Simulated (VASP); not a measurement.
# Sc7As in VASP: notebook

Sc7As is run at these levels: PBE; tasks: single point.

All numbers are computed with VASP 6.6.1; they aren't measurements. Logs are shortened: lines on timing, memory, paths and dates and some standing lists are left out, and cuts for length are marked.

## Step 1: The cell of the first run

Symmetry: P-6m2, No. 187, hexagonal system. Conventional cell: a = 3.400 Å, b = 3.400 Å, c = 19.263 Å, α = 90.00°, β = 90.00°, γ = 120.00°. Within 4.2 Å of Sc (site symmetry 3m) lie 12 Sc at 3.20 to 3.40 Å. Within 4.2 Å of Sc (site symmetry -6m2) lie 12 Sc at 3.22 to 3.40 Å. Sc (site symmetry 3m) has 12 Sc at 3.20 to 3.40 Å within 4.2 Å. Sc (site symmetry 3m) has 3 As at 2.72 Å and 9 Sc at 3.32 to 3.40 Å within 3.6 Å. Within 3.6 Å of As (site symmetry -6m2) lie 6 Sc at 2.72 Å and 6 As at 3.40 Å.

## Step 2: Single point, PBE

INCAR

```
  PREC = Accurate
  ENCUT = 520
  EDIFF = 1E-6
  ISMEAR = 0
  SIGMA = 0.2
  LREAL = F
  LASPH = T
  NELM = 80
  ALGO = Fast
  ISIF = 2
  LWAVE = F
  LCHARG = F
  GGA = PE
  NBANDS = 51
```

KPOINTS

```
Automatic mesh
0
Gamma
  6 6 1
```

POSCAR

```
Sc7As
1.0
    3.4002594592      0.0000000000      0.0000000000
   -1.7001297296      2.9447110711      0.0000000000
    0.0000000000      0.0000000000     19.2631181179
Sc As
7 1
Direct
    1.0000000000      1.0000000000      0.3675600896
    0.6666666667      0.3333333333      0.5000000000
    1.0000000000      1.0000000000      0.6324399104
    0.6666666667      0.3333333333      0.7634493515
    1.0000000000      1.0000000000      0.9025407631
    1.0000000000      1.0000000000      0.0974592369
    0.6666666667      0.3333333333      0.2365506485
    0.3333333333      0.6666666667      0.0000000000
```

Potentials or basis: VASP PAW PBE potentials, release 64 (Sc_sv, As).

Started as:

```console
$ cat potpaw_PBE.64/Sc_sv/POTCAR potpaw_PBE.64/As/POTCAR > POTCAR
$ mpirun -np 1 vasp_std > vasp.out
```

OUTCAR:

```text
PREC = Accurate
   ENCUT = 520
   EDIFF = 1E-6
   ISMEAR = 0
   LREAL = F
   LASPH = T
   NELM = 80
   ISIF = 2
   GGA = PE

 ion  position               nearest neighbor table
   1  0.000  0.000  0.368-   7 3.20   7 3.20   7 3.20   2 3.22   2 3.22   2 3.22
   2  0.667  0.333  0.500-   1 3.22   3 3.22   1 3.22   3 3.22   1 3.22   3 3.22
   3  0.000  0.000  0.632-   4 3.20   4 3.20   4 3.20   2 3.22   2 3.22   2 3.22
   4  0.667  0.333  0.763-   3 3.20   3 3.20   3 3.20   5 3.32   5 3.32   5 3.32
   5  0.000  0.000  0.903-   8 2.72   8 2.72   8 2.72   4 3.32   4 3.32   4 3.32
   6  0.000  0.000  0.097-   8 2.72   8 2.72   8 2.72   7 3.32   7 3.32   7 3.32
   7  0.667  0.333  0.237-   1 3.20   1 3.20   1 3.20   6 3.32   6 3.32   6 3.32
   8  0.333  0.667  0.000-   5 2.72   6 2.72   5 2.72   6 2.72   5 2.72   6 2.72

  LATTYP: Found a hexagonal cell.
 ALAT       =     3.4002594592
 C/A-ratio  =     5.6651906565

  Lattice vectors:

 A1 = (   3.4002594592,   0.0000000000,   0.0000000000)
 A2 = (  -1.7001297296,   2.9447110711,   0.0000000000)
 A3 = (   0.0000000000,   0.0000000000,  19.2631181179)

Analysis of symmetry for initial positions (statically):
=====================================================================
 Subroutine PRICEL returns:
 Original cell was already a primitive cell.

 Routine SETGRP: Setting up the symmetry group for a
 hexagonal supercell.

 Subroutine GETGRP returns: Found 12 space group operations
 (whereof 12 operations were pure point group operations)
 out of a pool of 24 trial point group operations.

The static configuration has the point symmetry D_3h.

Analysis of symmetry for dynamics (positions and initial velocities):
=====================================================================
 Subroutine PRICEL returns:
 Original cell was already a primitive cell.

 Routine SETGRP: Setting up the symmetry group for a
 hexagonal supercell.

 Subroutine GETGRP returns: Found 12 space group operations
 (whereof 12 operations were pure point group operations)
 out of a pool of 24 trial point group operations.

The dynamic configuration has the point symmetry D_3h.

 Subroutine INISYM returns: Found 12 space group operations
 (whereof 12 operations are pure point group operations),
 and found     1 'primitive' translations

----------------------------------------------------------------------------------------

                                     Primitive cell

  volume of cell :     192.8774

  direct lattice vectors                    reciprocal lattice vectors
     3.400259459  0.000000000  0.000000000     0.294095204  0.169795945  0.000000000
    -1.700129730  2.944711071  0.000000000     0.000000000  0.339591891  0.000000000
     0.000000000  0.000000000 19.263118118     0.000000000  0.000000000  0.051912676

  length of vectors
     3.400259459  3.400259459 19.263118118     0.339591891  0.339591891  0.051912676

  position of ions in fractional coordinates (direct lattice)
     0.000000000  0.000000000  0.367560090
     0.666666667  0.333333333  0.500000000
     0.000000000  0.000000000  0.632439910
     0.666666667  0.333333333  0.763449352
     0.000000000  0.000000000  0.902540763
     0.000000000  0.000000000  0.097459237
     0.666666667  0.333333333  0.236550648
     0.333333333  0.666666667  0.000000000

  ion indices of the primitive-cell ions
   primitive index   ion index
                 1           1
                 2           2
                 3           3
                 4           4
                 5           5
                 6           6
                 7           7
                 8           8

----------------------------------------------------------------------------------------

 KPOINTS: Automatic mesh

Automatic generation of k-mesh.
 Grid dimensions read from file:
 generate k-points for:    6    6    1

 Generating k-lattice:

  Cartesian coordinates                     Fractional coordinates (reciprocal lattice)
     0.049015867  0.028299324  0.000000000     0.166666667  0.000000000  0.000000000
     0.000000000  0.056598648  0.000000000     0.000000000  0.166666667  0.000000000
     0.000000000  0.000000000  0.051912676     0.000000000  0.000000000  1.000000000

  Length of vectors
     0.056598648  0.056598648  0.051912676

  Shift w.r.t. Gamma in fractional coordinates (k-lattice)
     0.000000000  0.000000000  0.000000000

 Subroutine IBZKPT returns following result:
 ===========================================

 Found      7 irreducible k-points:

 Following reciprocal coordinates:
            Coordinates               Weight
  0.000000  0.000000  0.000000      1.000000
  0.166667 -0.000000  0.000000      6.000000
  0.333333 -0.000000  0.000000      6.000000
  0.500000 -0.000000  0.000000      3.000000
  0.166667  0.166667  0.000000      6.000000
  0.333333  0.166667  0.000000     12.000000
  0.333333  0.333333  0.000000      2.000000
   k-points           NKPTS =      7   k-points in BZ     NKDIM =      7   number of bands    NBANDS=     51
   number of dos      NEDOS =    301   number of ions     NIONS =      8
   total plane-waves  NPLWV = 112896
   dimension x,y,z NGX =    28 NGY =   28 NGZ =  144
   dimension x,y,z NGXF=    56 NGYF=   56 NGZF=  288
   ions per type =               7   1
   NGX,Y,Z   is equivalent  to a cutoff of  13.69, 13.69, 12.43 a.u.
   NGXF,Y,Z  is equivalent  to a cutoff of  27.38, 27.38, 24.86 a.u.
 SYSTEM =  unknown system
   PREC   = accura    normal or accurate (medium, high low for compatibility)
   ISTART =      0    job   : 0-new  1-cont  2-samecut
   ICHARG =      2    charge: 1-file 2-atom 10-const
   ISPIN  =      1    spin polarized calculation?
   LNONCOLLINEAR =      F non collinear calculations
   LSORBIT =      F    spin-orbit coupling
   LASPH  =      T    aspherical Exc in radial PAW
   ENCUT  =  520.0 eV  38.22 Ry    6.18 a.u.   6.32  6.32 35.82*2*pi/ulx,y,z
   NELM   =     80;   NELMIN=  2; NELMDL= -5     # of ELM steps
   EDIFF  = 0.1E-05   stopping-criterion for ELM
   LREAL  =      F    real-space projection
   EDIFFG = 0.1E-04   stopping-criterion for IOM
   NSW    =      0    number of steps for IOM
   IBRION =     -1    ionic relax: 0-MD 1-quasi-New 2-CG
   NFREE  =      0    steps in history (QN), initial steepest desc. (CG)
   ISIF   =      2    stress and relaxation
   ISYM   =      2    0-nonsym 1-usesym 2-fastsym
   POTIM  = 0.5000    time-step for ionic-motion
   TEBEG  =    0.0;   TEEND  =   0.0 temperature during run
   PSTRESS=    0.0 pullay stress
   NELECT =      82.0000    total number of electrons
   NUPDOWN=      -1.0000    fix difference up-down
   EMIN   =  10.00;   EMAX   =-10.00  energy-range for DOS
   EFERMI =   0.00;   METHOD = LEGACY
   ISMEAR =     0;   SIGMA  =   0.20  broadening in eV -4-tet -1-fermi 0-gaus
   EFERMI_NEDOS =   21; number of points for ismear=-14 and -15
   IALGO  =     68    algorithm
   IMIX   =      4    mixing-type and parameters
     AMIX     =   0.40;   BMIX     =  1.00
     AMIX_MAG =   1.60;   BMIX_MAG =  1.00
  volume/ion in A,a.u.               =      24.11       162.70
  Fermi-wavevector in a.u.,A,eV,Ry     =   1.230984  2.326222 20.617195  1.515321
  Thomas-Fermi vector in A             =   2.365811
   LORBIT       =      0    0 simple, 1 ext, 2 COOP (PROOUT), +10 PAW based schemes
   GGA     = PE    functional components
   LHFCALC =     F    Hartree Fock is set to
   AEXX    =    0.0000 exact exchange contribution
   IVDW    =     0    specifies the selected vdW correction
   LEPSILON=     F    determine dielectric tensor
   LRPA    =     F    only Hartree local field effects (RPA)
 non-spin polarized calculation
 RMM-DIIS sequential band-by-band and
 Gauss-broadening in eV      SIGMA  =   0.20
  energy-cutoff  :      520.00
  volume of cell :      192.88
 maximum number of plane-waves:      5203
 NGX is ok and might be reduce to    28

 number of electron      82.0000013 magnetization

 Free energy of the ion-electron system (eV)
  ---------------------------------------------------
  ext. energy  EPLUGINS =         0.00000000
  ---------------------------------------------------
  free energy    TOTEN  =       -50.11287487 eV

  energy without entropy =      -49.84006624  energy(sigma->0) =      -49.97647055

 E-fermi :   3.8343     XC(G=0):  -9.9009

 val. band max:        3.7808683440   @ k =   0.3333  -0.0000   0.0000
 cond. band min:       3.8476926965   @ k =   0.5000  -0.0000   0.0000
 fundamental gap:      0.0668243525
 Fermi energy:         3.8342520625

 k-point     1 :       0.0000    0.0000    0.0000
  band No.  band energies     occupation
      1     -45.6651      2.00000
      2     -45.6530      2.00000
      3     -45.6479      2.00000
      4     -45.6011      2.00000
      5     -45.6009      2.00000
      6     -45.5921      2.00000
[... 43 lines left out ...]
     50       5.3629      0.00000
     51       5.4062      0.00000

 k-point     2 :       0.1667   -0.0000    0.0000
  band No.  band energies     occupation
      1     -45.6564      2.00000
      2     -45.6452      2.00000
      3     -45.6415      2.00000
      4     -45.5951      2.00000
      5     -45.5951      2.00000
      6     -45.5880      2.00000
[... 43 lines left out ...]
     50       5.5376      0.00000
     51       5.5869      0.00000

 k-point     3 :       0.3333   -0.0000    0.0000
  band No.  band energies     occupation
      1     -45.6384      2.00000
      2     -45.6294      2.00000
      3     -45.6283      2.00000
      4     -45.5836      2.00000
      5     -45.5833      2.00000
      6     -45.5799      2.00000
[... 43 lines left out ...]
     50       5.3305      0.00000
     51       5.4387      0.00000

 k-point     4 :       0.5000   -0.0000    0.0000
  band No.  band energies     occupation
      1     -45.6294      2.00000
      2     -45.6212      2.00000
      3     -45.6210      2.00000
      4     -45.5781      2.00000
      5     -45.5778      2.00000
      6     -45.5765      2.00000
[... 43 lines left out ...]
     50       5.2118      0.00000
     51       5.4327      0.00000

 k-point     5 :       0.1667    0.1667    0.0000
  band No.  band energies     occupation
      1     -45.6430      2.00000
      2     -45.6334      2.00000
      3     -45.6317      2.00000
      4     -45.5865      2.00000
      5     -45.5862      2.00000
      6     -45.5819      2.00000
[... 43 lines left out ...]
     50       5.3751      0.00000
     51       5.5115      0.00000

 k-point     6 :       0.3333    0.1667    0.0000
  band No.  band energies     occupation
      1     -45.6294      2.00000
      2     -45.6212      2.00000
      3     -45.6210      2.00000
      4     -45.5781      2.00000
      5     -45.5778      2.00000
      6     -45.5764      2.00000
[... 43 lines left out ...]
     50       5.0260      0.00000
     51       5.6087      0.00000

 k-point     7 :       0.3333    0.3333    0.0000
  band No.  band energies     occupation
      1     -45.6250      2.00000
      2     -45.6170      2.00000
      3     -45.6170      2.00000
      4     -45.5760      2.00000
      5     -45.5760      2.00000
      6     -45.5748      2.00000
[... 43 lines left out ...]
     50       4.7540      0.00000
     51       4.9285      0.00000

------------------------ aborting loop because EDIFF is reached ----------------------------------------

  FORCE on cell =-STRESS in cart. coord.  units (eV):
  Direction    XX          YY          ZZ          XY          YZ          ZX
  --------------------------------------------------------------------------------------
  -------------------------------------------------------------------------------------
  Total       -0.1535635     -0.1535635      0.6318405      0.0000000      0.0000000      0.0000000
  in kB       -1.2756078     -1.2756078      5.2485182      0.0000000      0.0000000      0.0000000
  external PRESSURE =       0.8991009 kB  Pullay stress =       0.0000000 kB

 VOLUME and BASIS-vectors are now :
 -----------------------------------------------------------------------------
  energy-cutoff  :      520.00
  volume of cell :      192.88
      direct lattice vectors                 reciprocal lattice vectors
     3.400259459  0.000000000  0.000000000     0.294095204  0.169795945  0.000000000
    -1.700129730  2.944711071  0.000000000     0.000000000  0.339591891  0.000000000
     0.000000000  0.000000000 19.263118118     0.000000000  0.000000000  0.051912676

 POSITION                                       TOTAL-FORCE (eV/Angst)
 -----------------------------------------------------------------------------------
      0.00000      0.00000      7.08035        -0.000000      0.000000      0.009559
      1.70013      0.98157      9.63156         0.000000      0.000000      0.000000
      0.00000      0.00000     12.18276        -0.000000      0.000000     -0.009559
      1.70013      0.98157     14.70642         0.000000      0.000000      0.059812
      0.00000      0.00000     17.38575        -0.000000      0.000000     -0.163856
      0.00000      0.00000      1.87737        -0.000000      0.000000      0.163856
      1.70013      0.98157      4.55670        -0.000000     -0.000000     -0.059812
     -0.00000      1.96314      0.00000        -0.000000      0.000000      0.000000
 -----------------------------------------------------------------------------------
    total drift:                               -0.000001      0.000000      0.000000

  FREE ENERGIE OF THE ION-ELECTRON SYSTEM (eV)
  ---------------------------------------------------
  free  energy   TOTEN  =       -50.1128748700 eV

  energy  without entropy=      -49.8400662351  energy(sigma->0) =      -49.97647055
```

It took 82 s on 1 thread of Intel Xeon 6975P-C (Granite Rapids), shared host; peak memory 0.34 GiB.

What came out:

| Property | Result |
| --- | --- |
| Free energy | -50.1129 eV |
| Pressure | 0.1 GPa |
| Largest force | 0.164 eV/Å |
| Band gap on the k mesh | zero (bands 41 and 42 overlap by 1.05 eV) |

Forces on the atoms (eV/Å):
```
Sc   0.000  0.000  0.010
Sc   0.000  0.000  0.000
Sc   0.000  0.000 -0.010
Sc   0.000  0.000  0.060
Sc   0.000  0.000 -0.164
Sc   0.000  0.000  0.164
Sc   0.000  0.000 -0.060
As   0.000  0.000  0.000
```

## Step 3: Single point, PBE

This run uses another cell than the first one, of 23.99 Å³/atom.

INCAR

```
ALGO = Fast ; EDIFF = 1E-6
ENCUT = 520 ; GGA = PE
ISIF = 2 ; ISMEAR = 0
LASPH = True ; LCHARG = False
LREAL = False ; LWAVE = False
NBANDS = 51 ; NELM = 100
PREC = Accurate ; SIGMA = 0.2
```

KPOINTS

```
k-points
0
Gamma
  6 6 1
```

POSCAR

```
Sc7As
1.0
    3.3792222014     -0.0009955912     -0.0002869317
   -1.6904598132      2.9286889027     -0.0006679206
   -0.0010748116     -0.0038754584     19.3917990158
Sc As
7 1
Direct
    0.9999140278      0.9999296470      0.3676199406
    0.6675549577      0.3338933326      0.5000114996
    1.0007711759      1.0004758139      0.6323784058
    0.6677583304      0.3341761018      0.7636175302
    0.9996245092      0.9997651989      0.9010311848
    0.9991380452      0.9994717618      0.0989612265
    0.6664818725      0.3332302081      0.2363868988
    0.3320904148      0.6657246024     -0.0000066860
```

Potentials or basis: VASP PAW PBE potentials, release 64 (Sc_sv, As).

Started as:

```console
$ cat potpaw_PBE.64/Sc_sv/POTCAR potpaw_PBE.64/As/POTCAR > POTCAR
$ mpirun -np 1 vasp_std > vasp.out
```

OUTCAR:

```text
EDIFF = 1E-6
   ENCUT = 520
   GGA = PE
   ISIF = 2
   ISMEAR = 0
   LASPH = True
   LREAL = False
   NELM = 100
   PREC = Accurate

 ion  position               nearest neighbor table
   1  1.000  1.000  0.368-   7 3.21   7 3.21   7 3.21   2 3.22   2 3.22   2 3.23
   2  0.668  0.334  0.500-   3 3.22   1 3.22   3 3.22   3 3.22   1 3.22   1 3.23
   3  0.001  0.000  0.632-   4 3.21   4 3.21   4 3.21   2 3.22   2 3.22   2 3.22
[... 1296 lines left out ...]
  Total        0.1015194      0.0858900      0.0950394      0.0100009      0.0172756      0.0054544
  in kB        0.8476669      0.7171645      0.7935606      0.0835055      0.1442478      0.0455433
  external PRESSURE =       0.7861306 kB  Pullay stress =       0.0000000 kB

 VOLUME and BASIS-vectors are now :
 -----------------------------------------------------------------------------
  energy-cutoff  :      520.00
  volume of cell :      191.88
      direct lattice vectors                 reciprocal lattice vectors
     3.379222201 -0.000995591 -0.000286932     0.295976423  0.170839683  0.000050547
    -1.690459813  2.928688903 -0.000667921     0.000100621  0.341507813  0.000068256
    -0.001074812 -0.003875458 19.391799016     0.000004383  0.000014291  0.051568194

 POSITION                                       TOTAL-FORCE (eV/Angst)
 -----------------------------------------------------------------------------------
      1.68820      2.92606      7.12786         0.000253      0.000147      0.001959
      1.69085      0.97527      9.69571        -0.000604     -0.000292     -0.001031
      0.00112     -0.00106     12.26295        -0.000535     -0.000119     -0.000659
      1.69077      0.97507     14.80750        -0.000785     -0.001044      0.002724
      1.68692      2.92351     17.47166         0.000095     -0.000779     -0.022210
      1.68664      2.92576      1.91808         0.001459      0.000981      0.021858
      1.68862      0.97435      4.58355         0.000468      0.000298     -0.003356
     -0.00425      1.94549     19.39113        -0.000350      0.000808      0.000715
 -----------------------------------------------------------------------------------
    total drift:                               -0.000152     -0.000048     -0.000008

  FREE ENERGIE OF THE ION-ELECTRON SYSTEM (eV)
  ---------------------------------------------------
  free  energy   TOTEN  =       -50.1215374148 eV

  energy  without entropy=      -49.8552515305  energy(sigma->0) =      -49.98839447
```

OSZICAR:

```text
N       E                     dE             d eps       ncg     rms          rms(c)
DAV:   1     0.180499522069E+04    0.18050E+04   -0.35542E+04  2048   0.168E+03
DAV:   2     0.102334472990E+03   -0.17027E+04   -0.16823E+04  2832   0.792E+02
DAV:   3    -0.469413719775E+02   -0.14928E+03   -0.14381E+03  3370   0.313E+02
[... 17 lines left out ...]
RMM:  21    -0.501215285049E+02   -0.71693E-05   -0.71395E-05  2190   0.176E-02    0.169E-03
RMM:  22    -0.501215325392E+02   -0.40343E-05   -0.42890E-05  2093   0.128E-02    0.103E-03
RMM:  23    -0.501215347814E+02   -0.22422E-05   -0.23645E-05  1948   0.926E-03    0.766E-04
RMM:  24    -0.501215364972E+02   -0.17158E-05   -0.15662E-05  1857   0.765E-03    0.471E-04
RMM:  25    -0.501215374148E+02   -0.91763E-06   -0.92635E-06  1777   0.587E-03
   1 F= -.50121537E+02 E0= -.49988394E+02  d E =-.266286E+00
```

It took 4 min on 1 thread of Intel Xeon 6975P-C (Granite Rapids), shared host; peak memory 0.4 GiB.

Results:

```
Free energy            : -50.1215 eV
Pressure               : 0.1 GPa
Largest force          : 0.022 eV/Å
Band gap on the k mesh : zero (bands 41 and 42 overlap by 1.01 eV)
```

Forces on the atoms (eV/Å):
```
Sc   0.000  0.000  0.002
Sc  -0.001  0.000 -0.001
Sc  -0.001  0.000 -0.001
Sc  -0.001 -0.001  0.003
Sc   0.000 -0.001 -0.022
Sc   0.001  0.001  0.022
Sc   0.000  0.000 -0.003
As   0.000  0.001  0.001
```

The gap in the log of VASP goes by the Fermi energy; the results here count the filled bands.